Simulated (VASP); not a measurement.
# CdS (Fm-3m) in VASP: notebook, part 2 of 2

VASP 6.6.1.

## Step 6: Single point, LDA

The input, INCAR:

```
ALGO = Normal ; EDIFF = 1E-6
ENCUT = 520 ; GGA = CA
ISIF = 2 ; ISMEAR = -1
LASPH = T ; LCHARG = F
LREAL = F ; LWAVE = F
NBANDS = 16 ; NELM = 60
PREC = Accurate ; SIGMA = 0.05
```

The input, KPOINTS:

```
k-points
0
Gamma
  12 12 12
```

The input, POSCAR:

```
CdS
1.0
    0.0000000000      2.7532440000      2.7532440000
    2.7532440000      0.0000000000      2.7532440000
    2.7532440000      2.7532440000      0.0000000000
Cd S
1 1
Direct
    0.0000000000      0.0000000000      0.0000000000
    0.5000000000      0.5000000000      0.5000000000
```

Potentials or basis: VASP PAW LDA potentials, release 64 (Cd, S).

Started as:

```bash
cat potpaw_LDA.64/Cd/POTCAR potpaw_LDA.64/S/POTCAR > POTCAR
mpirun -np 1 vasp_std > vasp.out
```

OUTCAR:

```text
EDIFF = 1E-6
   ENCUT = 520
   GGA = CA
   ISIF = 2
   ISMEAR = -1
   LASPH = T
   LREAL = F
   NELM = 60
   PREC = Accurate

 ion  position               nearest neighbor table
   1  0.000  0.000  0.000-   2 2.75   2 2.75   2 2.75   2 2.75   2 2.75   2 2.75
   2  0.500  0.500  0.500-   1 2.75   1 2.75   1 2.75   1 2.75   1 2.75   1 2.75

  LATTYP: Found a face centered cubic cell.
 ALAT       =     5.5064880000

  Lattice vectors:

 A1 = (   0.0000000000,   2.7532440000,   2.7532440000)
 A2 = (   2.7532440000,   0.0000000000,   2.7532440000)
 A3 = (   2.7532440000,   2.7532440000,   0.0000000000)

Analysis of symmetry for initial positions (statically):
=====================================================================
 Subroutine PRICEL returns:
 Original cell was already a primitive cell.

 Routine SETGRP: Setting up the symmetry group for a
 face centered cubic supercell.

 Subroutine GETGRP returns: Found 48 space group operations
[... 9 lines left out ...]

 Routine SETGRP: Setting up the symmetry group for a
 face centered cubic supercell.

 Subroutine GETGRP returns: Found 48 space group operations
[... 11 lines left out ...]
                                     Primitive cell

  volume of cell :      41.7411

  direct lattice vectors                    reciprocal lattice vectors
     0.000000000  2.753244000  2.753244000    -0.181603955  0.181603955  0.181603955
     2.753244000  0.000000000  2.753244000     0.181603955 -0.181603955  0.181603955
     2.753244000  2.753244000  0.000000000     0.181603955  0.181603955 -0.181603955

  length of vectors
     3.893675005  3.893675005  3.893675005     0.314547277  0.314547277  0.314547277

  position of ions in fractional coordinates (direct lattice)
     0.000000000  0.000000000  0.000000000
     0.500000000  0.500000000  0.500000000

  ion indices of the primitive-cell ions
[... 82 lines left out ...]
   ISYM   =      2    0-nonsym 1-usesym 2-fastsym
   POTIM  = 0.5000    time-step for ionic-motion
   TEBEG  =    0.0;   TEEND  =   0.0 temperature during run
   PSTRESS=    0.0 pullay stress
   NELECT =      18.0000    total number of electrons
   NUPDOWN=      -1.0000    fix difference up-down
   EMIN   =  10.00;   EMAX   =-10.00  energy-range for DOS
   EFERMI =   0.00;   METHOD = LEGACY
   ISMEAR =    -1;   SIGMA  =   0.05  broadening in eV -4-tet -1-fermi 0-gaus
   EFERMI_NEDOS =   21; number of points for ismear=-14 and -15
   IALGO  =     38    algorithm
   IMIX   =      4    mixing-type and parameters
     AMIX     =   0.40;   BMIX     =  1.00
     AMIX_MAG =   1.60;   BMIX_MAG =  1.00
  volume/ion in A,a.u.               =      20.87       140.84
  Fermi-wavevector in a.u.,A,eV,Ry     =   1.236833  2.337275 20.813583  1.529755
  Thomas-Fermi vector in A             =   2.371425
   LORBIT       =      0    0 simple, 1 ext, 2 COOP (PROOUT), +10 PAW based schemes
   GGA     = CA    functional components
   LHFCALC =     F    Hartree Fock is set to
   AEXX    =    0.0000 exact exchange contribution
   IVDW    =     0    specifies the selected vdW correction
   LEPSILON=     F    determine dielectric tensor
   LRPA    =     F    only Hartree local field effects (RPA)
 non-spin polarized calculation
  energy-cutoff  :      520.00
  volume of cell :       41.74
 maximum number of plane-waves:      1158
 NGX is ok and might be reduce to    30
   NGX = 15   NGY = 15   NGZ = 15

 number of electron      18.0000005 magnetization

 Free energy of the ion-electron system (eV)
  ---------------------------------------------------
  ext. energy  EPLUGINS =         0.00000000
  ---------------------------------------------------
  free energy    TOTEN  =        -7.19471735 eV

  energy without entropy =       -7.19377747  energy(sigma->0) =       -7.19424741

 E-fermi :   2.7265     XC(G=0): -10.6604

 val. band max:        2.5658432969   @ k =  -0.2500   0.1667   0.0000
 cond. band min:       2.9270948456   @ k =   0.4167   0.4167   0.0000
 fundamental gap:      0.3612515487
 Fermi energy:         2.7265129150

 k-point     1 :       0.0000    0.0000    0.0000
  band No.  band energies     occupation
      1     -10.0963      2.00000
      2      -5.0534      2.00000
      3      -5.0534      2.00000
      4      -5.0492      2.00000
      5      -5.0492      2.00000
      6      -5.0492      2.00000
[... 433 lines left out ...]
      3      -5.2380      2.00000
      4      -5.1318      2.00000
      5      -4.8537      2.00000
      6      -4.8087      2.00000
[... 8 lines left out ...]
     15      14.8503      0.00000
     16      15.9092      0.00000

 [... further k-points ...]
[... 5 lines left out ...]
  --------------------------------------------------------------------------------------
  -------------------------------------------------------------------------------------
  Total       -1.6620021     -1.6620021     -1.6620021     -0.0000000      0.0000000     -0.0000000
  in kB      -63.7937387    -63.7937387    -63.7937387     -0.0000000      0.0000000     -0.0000000
  external PRESSURE =     -63.7937387 kB  Pullay stress =       0.0000000 kB

 VOLUME and BASIS-vectors are now :
 -----------------------------------------------------------------------------
  energy-cutoff  :      520.00
  volume of cell :       41.74
      direct lattice vectors                 reciprocal lattice vectors
     0.000000000  2.753244000  2.753244000    -0.181603955  0.181603955  0.181603955
     2.753244000  0.000000000  2.753244000     0.181603955 -0.181603955  0.181603955
     2.753244000  2.753244000  0.000000000     0.181603955  0.181603955 -0.181603955

 POSITION                                       TOTAL-FORCE (eV/Angst)
 -----------------------------------------------------------------------------------
      0.00000      0.00000      0.00000         0.000000     -0.000000      0.000000
      2.75324      2.75324      2.75324        -0.000000      0.000000     -0.000000
 -----------------------------------------------------------------------------------
    total drift:                               -0.000000      0.000000      0.000000

  FREE ENERGIE OF THE ION-ELECTRON SYSTEM (eV)
  ---------------------------------------------------
  free  energy   TOTEN  =        -7.1947173470 eV

  energy  without entropy=       -7.1937774691  energy(sigma->0) =       -7.19424741
```

Run time: 24 s. Hardware: 1 thread of AMD EPYC 9R45 (Zen 5), shared host; peak memory 0.15 GiB.

What came out:

```yaml
Free_energy: -7.1947 eV
Pressure: -6.4 GPa
Band_gap_on_the_k_mesh: zero (filled and empty bands overlap)
```

## Step 7: Overview

```csv
task,level,potentials or basis,spin,cell,k mesh,cutoff (eV),gap on the mesh (eV),pressure (GPa),moment (μB)
relaxation of cell and atoms,BLYP,"VASP PAW PBE potentials, release 64 (Cd, S)",off,relaxed,8 × 8 × 8,600,-,0.0,-
single point,PBEsol,"VASP PAW PBE potentials, release 64 (Cd, S)","non-collinear, zero start, SOC",as given,6 × 6 × 6,520,-,-4.0,0.00
single point,r2SCAN,"VASP PAW PBE potentials, release 64 (Cd, S)","non-collinear, zero start, SOC",as given,6 × 6 × 6,520,-,-1.8,0.00
single point,LDA,"VASP PAW LDA potentials, release 64 (Cd, S)",off,as given,10 × 10 × 10,520,none,-6.4,-
single point,LDA,"VASP PAW LDA potentials, release 64 (Cd, S)",off,as given,12 × 12 × 12,520,none,-6.4,-
```

Alike in all rows: smearing fermi-dirac 0.05 eV.

Caveats: the PAW data sets were made with another functional, which shifts forces and pressure a little (some runs).

Absolute energies hang on the potentials; compare differences alone.
